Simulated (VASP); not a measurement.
# NbW2 (I4/mmm) in VASP: further runs

The runs below take NbW2 through single point, relaxation of cell and atoms, with PBE.

All numbers are computed with VASP 6.6.1; they aren't measurements. Logs are shortened: lines on timing, memory, paths and dates and some standing lists are left out, and cuts for length are marked.

## Step 1: The cell of the first run

The structure is tetragonal, space group I4/mmm (No. 139). The conventional cell has a = 3.218 Å, b = 3.218 Å, c = 9.680 Å, α = 90.00°, β = 90.00°, γ = 90.00°. Nb (site symmetry 4/mmm) has 10 W at 2.81 to 3.19 Å and 4 Nb at 3.22 Å within 3.7 Å. Within 3.6 Å of W (site symmetry 4mm) lie 9 W at 2.75 to 3.29 Å and 5 Nb at 2.81 to 3.19 Å.

## Step 2: Single point, PBE

Contents of INCAR:

```
SYSTEM = NbW2
PREC = Accurate ; ENCUT = 520
EDIFF = 1E-7 ; ISMEAR = 0
SIGMA = 0.1 ; LREAL = .FALSE.
LASPH = .TRUE. ; NELM = 80
ALGO = Normal ; ISIF = 2
LWAVE = .FALSE. ; LCHARG = .FALSE.
GGA = PE ; NBANDS = 28
```

Contents of KPOINTS:

```
regular mesh
0
G
  8 8 8
  0 0 0
```

Contents of POSCAR:

```
NbW2
1.0
   -1.6091449539      1.6091449539      4.8397773955
    1.6091449539     -1.6091449539      4.8397773955
    1.6091449539      1.6091449539     -4.8397773955
Nb W
1 2
Direct
    0.0000000000      0.0000000000      0.0000000000
    0.6700058273      0.6700058273      0.0000000000
    0.3299941727      0.3299941727      0.0000000000
```

Potentials or basis: VASP PAW PBE potentials, release 64 (Nb_sv, W_sv).

Launch:

```
$ cat potpaw_PBE.64/Nb_sv/POTCAR potpaw_PBE.64/W_sv/POTCAR > POTCAR
$ mpirun -np 1 vasp_std > vasp.out
```

OUTCAR:

```text
SYSTEM = NbW2
   PREC = Accurate
   ENCUT = 520
   EDIFF = 1E-7
   ISMEAR = 0
   LREAL = .FALSE.
   LASPH = .TRUE.
   NELM = 80
   ISIF = 2
   GGA = PE

 ion  position               nearest neighbor table
   1  0.000  0.000  0.000-   2 2.81   2 2.81   2 2.81   3 2.81   3 2.81   3 2.81   2 2.81   3 2.81
                             2 3.19   3 3.19
   2  0.670  0.670  0.000-   3 2.75   3 2.75   3 2.75   3 2.75   1 2.81   1 2.81   1 2.81   1 2.81
                             1 3.19   3 3.29
   3  0.330  0.330  0.000-   2 2.75   2 2.75   2 2.75   2 2.75   1 2.81   1 2.81   1 2.81   1 2.81
                             1 3.19   2 3.29

  LATTYP: Found a body centered tetragonal cell.
 ALAT       =     3.2182899078
 C/A-ratio  =     3.0076702436

  Lattice vectors:

 A1 = (  -1.6091449539,   1.6091449539,   4.8397773955)
 A2 = (   1.6091449539,  -1.6091449539,   4.8397773955)
 A3 = (   1.6091449539,   1.6091449539,  -4.8397773955)

Analysis of symmetry for initial positions (statically):
=====================================================================
 Subroutine PRICEL returns:
 Original cell was already a primitive cell.

 Routine SETGRP: Setting up the symmetry group for a
 body centered tetragonal supercell.

 Subroutine GETGRP returns: Found 16 space group operations
 (whereof 16 operations were pure point group operations)
 out of a pool of 16 trial point group operations.

The static configuration has the point symmetry D_4h.

Analysis of symmetry for dynamics (positions and initial velocities):
=====================================================================
 Subroutine PRICEL returns:
 Original cell was already a primitive cell.

 Routine SETGRP: Setting up the symmetry group for a
 body centered tetragonal supercell.

 Subroutine GETGRP returns: Found 16 space group operations
 (whereof 16 operations were pure point group operations)
 out of a pool of 16 trial point group operations.

The dynamic configuration has the point symmetry D_4h.

 Subroutine INISYM returns: Found 16 space group operations
 (whereof 16 operations are pure point group operations),
 and found     1 'primitive' translations

----------------------------------------------------------------------------------------

                                     Primitive cell

  volume of cell :      50.1275

  direct lattice vectors                    reciprocal lattice vectors
    -1.609144954  1.609144954  4.839777395     0.000000000  0.310724027  0.103310537
     1.609144954 -1.609144954  4.839777395     0.310724027  0.000000000  0.103310537
[... 87 lines left out ...]
   EDIFF  = 0.1E-06   stopping-criterion for ELM
   LREAL  =      F    real-space projection
   EDIFFG = 0.1E-05   stopping-criterion for IOM
   NSW    =      0    number of steps for IOM
   IBRION =     -1    ionic relax: 0-MD 1-quasi-New 2-CG
   NFREE  =      0    steps in history (QN), initial steepest desc. (CG)
   ISIF   =      2    stress and relaxation
   ISYM   =      2    0-nonsym 1-usesym 2-fastsym
   POTIM  = 0.5000    time-step for ionic-motion
   TEBEG  =    0.0;   TEEND  =   0.0 temperature during run
   PSTRESS=    0.0 pullay stress
   NELECT =      41.0000    total number of electrons
   NUPDOWN=      -1.0000    fix difference up-down
   EMIN   =  10.00;   EMAX   =-10.00  energy-range for DOS
   EFERMI =   0.00;   METHOD = LEGACY
   ISMEAR =     0;   SIGMA  =   0.10  broadening in eV -4-tet -1-fermi 0-gaus
   EFERMI_NEDOS =   21; number of points for ismear=-14 and -15
   IALGO  =     38    algorithm
   IMIX   =      4    mixing-type and parameters
     AMIX     =   0.40;   BMIX     =  1.00
     AMIX_MAG =   1.60;   BMIX_MAG =  1.00
  volume/ion in A,a.u.               =      16.71       112.76
  Fermi-wavevector in a.u.,A,eV,Ry     =   1.531008  2.893186 31.891871  2.343986
  Thomas-Fermi vector in A             =   2.638412
   LORBIT       =      0    0 simple, 1 ext, 2 COOP (PROOUT), +10 PAW based schemes
   GGA     = PE    functional components
   LHFCALC =     F    Hartree Fock is set to
   AEXX    =    0.0000 exact exchange contribution
   IVDW    =     0    specifies the selected vdW correction
   LEPSILON=     F    determine dielectric tensor
   LRPA    =     F    only Hartree local field effects (RPA)
 non-spin polarized calculation
 Gauss-broadening in eV      SIGMA  =   0.10
  energy-cutoff  :      520.00
  volume of cell :       50.13
 maximum number of plane-waves:      1367
   NGX = 19   NGY = 19   NGZ = 19

 number of electron      41.0000000 magnetization

 Free energy of the ion-electron system (eV)
  ---------------------------------------------------
  ext. energy  EPLUGINS =         0.00000000
  ---------------------------------------------------
  free energy    TOTEN  =       -36.30633906 eV

  energy without entropy =      -36.29641092  energy(sigma->0) =      -36.30137499

 E-fermi :  11.0102     XC(G=0): -13.1930

 val. band max:       11.0018713573   @ k =  -0.2500   0.3750   0.2500
 cond. band min:      11.0108737116   @ k =   0.3750   0.1250  -0.0000
 fundamental gap:      0.0090023544
 Fermi energy:        11.0101524090

 k-point     1 :       0.0000    0.0000    0.0000
  band No.  band energies     occupation
      1     -62.6663      2.00000
      2     -62.5532      2.00000
      3     -43.4150      2.00000
      4     -27.0642      2.00000
      5     -26.9688      2.00000
      6     -26.9688      2.00000
[... 733 lines left out ...]
     27      15.0629      0.00000
     28      17.2306      0.00000

 [... further k-points ...]

------------------------ aborting loop because EDIFF is reached ----------------------------------------

  FORCE on cell =-STRESS in cart. coord.  units (eV):
  Direction    XX          YY          ZZ          XY          YZ          ZX
  --------------------------------------------------------------------------------------
  -------------------------------------------------------------------------------------
  Total       -0.0175614     -0.0175614      0.1478833      0.0000000      0.0000000      0.0000000
  in kB       -0.5612982     -0.5612982      4.7266548      0.0000000      0.0000000      0.0000000
  external PRESSURE =       1.2013528 kB  Pullay stress =       0.0000000 kB

 VOLUME and BASIS-vectors are now :
 -----------------------------------------------------------------------------
  energy-cutoff  :      520.00
  volume of cell :       50.13
      direct lattice vectors                 reciprocal lattice vectors
    -1.609144954  1.609144954  4.839777395     0.000000000  0.310724027  0.103310537
     1.609144954 -1.609144954  4.839777395     0.310724027  0.000000000  0.103310537
     1.609144954  1.609144954 -4.839777395     0.310724027  0.310724027  0.000000000

 POSITION                                       TOTAL-FORCE (eV/Angst)
 -----------------------------------------------------------------------------------
      0.00000      0.00000      0.00000        -0.000000     -0.000000     -0.000000
      0.00000      0.00000      6.48536         0.000000      0.000000     -0.006223
      0.00000      0.00000      3.19420        -0.000000     -0.000000      0.006223
 -----------------------------------------------------------------------------------
    total drift:                               -0.000000     -0.000000      0.000000

  FREE ENERGIE OF THE ION-ELECTRON SYSTEM (eV)
  ---------------------------------------------------
  free  energy   TOTEN  =       -36.3063390562 eV

  energy  without entropy=      -36.2964109214  energy(sigma->0) =      -36.30137499
```

OSZICAR:

```text
N       E                     dE             d eps       ncg     rms          rms(c)
DAV:   1     0.508228706718E+03    0.50823E+03   -0.23739E+04  3304   0.165E+03
DAV:   2    -0.114915207303E+02   -0.51972E+03   -0.50977E+03  3576   0.578E+02
DAV:   3    -0.365035218423E+02   -0.25012E+02   -0.23852E+02  4604   0.119E+02
DAV:   4    -0.379645563113E+02   -0.14610E+01   -0.14484E+01  5600   0.237E+01
DAV:   5    -0.379909113190E+02   -0.26355E-01   -0.26324E-01  4348   0.274E+00    0.280E+01
DAV:   6    -0.365981804342E+02    0.13927E+01   -0.22654E+00  3996   0.123E+01    0.106E+01
DAV:   7    -0.363502491491E+02    0.24793E+00   -0.16103E+00  5804   0.908E+00    0.193E+00
DAV:   8    -0.363073570786E+02    0.42892E-01   -0.24065E-01  4696   0.267E+00    0.120E+00
DAV:   9    -0.363066897707E+02    0.66731E-03   -0.27622E-02  3656   0.145E+00    0.143E-01
DAV:  10    -0.363064020461E+02    0.28772E-03   -0.14545E-03  5164   0.314E-01    0.773E-02
DAV:  11    -0.363063410630E+02    0.60983E-04   -0.37225E-04  5212   0.163E-01    0.345E-02
DAV:  12    -0.363063421506E+02   -0.10875E-05   -0.23446E-05  4456   0.329E-02    0.108E-02
DAV:  13    -0.363063392575E+02    0.28931E-05   -0.46261E-06  4328   0.223E-02    0.278E-03
DAV:  14    -0.363063389318E+02    0.32569E-06   -0.42542E-07  3812   0.447E-03    0.232E-03
DAV:  15    -0.363063390429E+02   -0.11110E-06   -0.64574E-08  2100   0.243E-03    0.265E-04
DAV:  16    -0.363063390562E+02   -0.13340E-07   -0.23571E-08  1996   0.117E-03
   1 F= -.36306339E+02 E0= -.36301375E+02  d E =-.992813E-02
```

stdout:

```text
POSCAR found type information on POSCAR NbW
 POSCAR found :  2 types and       3 ions
 scaLAPACK will be used
 LDA part: xc-table for (Slater+PW92), standard interpolation
 POSCAR, INCAR and KPOINTS ok, starting setup
 FFT: planning ... GRIDC
 FFT: planning ... GRID_SOFT
 FFT: planning ... GRID
 WAVECAR not read
 entering main loop
```

Run time: 2.1 min. Hardware: 1 thread of AMD EPYC 9R45 (Zen 5), shared host; peak memory 0.25 GiB.

What came out:

| Property | Result |
| --- | --- |
| Free energy | -36.3063 eV |
| Pressure | 0.1 GPa |
| Largest force | 0.006 eV/Å |
| Band gap on the k mesh | zero (an odd number of electrons rules out a gap without spin polarisation) |

Forces on the atoms (eV/Å):
```
Nb   0.000  0.000  0.000
W    0.000  0.000 -0.006
W    0.000  0.000  0.006
```

Stress tensor (GPa, compression positive):
```
-0.06  0.00  0.00
 0.00 -0.06  0.00
 0.00  0.00  0.47
```

Levels at points of the mesh, in eV from the Fermi level:
```csv
k point,band 16,band 17,band 18,band 19,band 20,band 21,band 22,band 23,band 24,band 25
"(0.00, 0.00, 0.00)",-3.35,-3.14,-0.50,-0.50,-0.50,1.48,1.48,1.71,1.71,2.79
"(0.50, 0.00, 0.00)",-2.67,-2.00,-1.65,-1.37,-0.66,0.96,1.08,1.47,2.70,3.46
"(0.50, 0.50, 0.00)",-2.69,-2.66,-2.58,-1.08,-0.86,1.46,2.67,3.14,3.41,3.48
"(0.50, 0.50, 0.50)",-4.80,-0.56,-0.56,-0.27,-0.27,-0.07,0.09,0.25,1.10,3.54
```

Caveat: spin-orbit coupling is left out, which moves the levels of the heavy elements.

## Step 3: Relaxation of cell and atoms, PBE

This run uses another cell than the first one, of 15.40 Å³/atom.

Contents of INCAR:

```
SYSTEM = NbW2
PREC = Accurate
ENCUT = 600
EDIFF = 1E-6
ISMEAR = 0
SIGMA = 0.1
LREAL = .FALSE.
LASPH = .TRUE.
NELM = 80
ALGO = Normal
ISIF = 3
LWAVE = .FALSE.
LCHARG = .FALSE.
GGA = PE
IBRION = 2
NSW = 90
EDIFFG = -0.04
```

KPOINTS is that of step 2.

Contents of POSCAR:

```
NbW2
1.0
   -1.6759547065      1.6759547065      4.1113263894
    1.6759547065     -1.6759547065      4.1113263894
    1.6759547065      1.6759547065     -4.1113263894
Nb W
1 2
Direct
    0.0000000000      0.0000000000      0.0000000000
    0.6650000000      0.6650000000      0.0000000000
    0.3350000000      0.3350000000      0.0000000000
```

Potentials or basis: VASP PAW PBE potentials, release 64 (Nb_sv, W_sv).

Launch:

```
$ cat potpaw_PBE.64/Nb_sv/POTCAR potpaw_PBE.64/W_sv/POTCAR > POTCAR
$ mpirun -np 1 vasp_std > vasp.out
```

Run time: 15 min. Hardware: 1 thread of AMD EPYC 9R45 (Zen 5), shared host; peak memory 0.27 GiB.

The run converged. Its results:

| Quantity | Value |
| --- | --- |
| Free energy | -36.3033 eV |
| Relaxed volume | 16.71 Å³/atom |
| Relaxed cell | a = 5.350 Å, b = 5.350 Å, c = 5.350 Å, α = 144.99°, β = 144.99°, γ = 50.34° |
| Space group after relaxing (to 0.1 Å) | I4/mmm (No. 139) |
| Pressure after relaxing | 0.1 GPa |
| Largest force after relaxing | 0.004 eV/Å |
| Band gap on the k mesh | zero (an odd number of electrons rules out a gap without spin polarisation) |

Forces in eV/Å, atoms in the order of the input:
```
Nb   0.000  0.000  0.000
W    0.000  0.000  0.004
W    0.000  0.000 -0.004
```

Stress tensor (GPa, compression positive):
```
0.01 0.00 0.00
0.00 0.01 0.00
0.00 0.00 0.31
```

Final structure:
```
Nb W
1.0
    -1.60891    1.60891    4.84159
     1.60891   -1.60891    4.84159
     1.60891    1.60891   -4.84159
Nb W
1 2
Direct
  0.00000 0.00000 0.00000
  0.66998 0.66998 0.00000
  0.33002 0.33002 0.00000
```

Levels at points of the mesh, in eV from the Fermi level:
| k point | band 18 | band 19 | band 20 | band 21 | band 22 | band 23 |
| --- | --- | --- | --- | --- | --- | --- |
| (0.00, 0.00, 0.00) | -0.50 | -0.50 | -0.49 | 1.48 | 1.48 | 1.72 |
| (0.50, 0.00, 0.00) | -1.65 | -1.36 | -0.66 | 0.96 | 1.08 | 1.46 |
| (0.50, 0.50, 0.00) | -2.58 | -1.08 | -0.86 | 1.46 | 2.68 | 3.14 |
| (0.50, 0.50, 0.50) | -0.56 | -0.27 | -0.27 | -0.08 | 0.09 | 0.25 |

Caveat: spin-orbit coupling is left out, which moves the levels of the heavy elements.

(Continued in part 2 of 2.)
